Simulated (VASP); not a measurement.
A run of VASP 6.6.1 is set up as follows.

Contents of INCAR:

```
SYSTEM = C
PREC = Accurate
ENCUT = 520
EDIFF = 1E-6
ISMEAR = 0
SIGMA = 0.05
LREAL = .False.
LASPH = .True.
NELM = 120
ALGO = Normal
ISIF = 2
LWAVE = .False.
LCHARG = .True.
LDIPOL = .True.
IDIPOL = 3
DIPOL = 0.5 0.5 0.500
GGA = PE
LELF = .True.
LVHAR = .True.
LVACPOTAV = .True.
NBANDS = 16
GGA_COMPAT = .False.
NELMDL = -8
```

KPOINTS

```
Automatic mesh
0
Gamma
  15 15 1
  0 0 0
```

POSCAR

```
C
1.0
    2.4665259060      0.0000000000      0.0000000000
   -1.2332629530      2.1360740940      0.0000000000
    0.0000000000      0.0000000000     28.5188120550
C
4
Direct
    0.0000000000      0.0000000000      0.4253266192
    0.6666666667      0.3333333333      0.4253228708
    0.0000000000      0.0000000000      0.5746733808
    0.3333333333      0.6666666667      0.5746771292
```

Potentials or basis: VASP PAW PBE potentials, release 64 (C).

Run with:

```sh
$ cat potpaw_PBE.64/C/POTCAR > POTCAR
$ mpirun -np 1 vasp_std > vasp.out
```

Problem. Predict the band gap on the k mesh.

Solution. Zero (filled and empty bands touch).

Time and hardware: the PBE single point behind this (4 atoms in its input) took 94 s of wall time on one MPI rank of Intel Xeon (Emerald Rapids). The host was shared with other jobs.
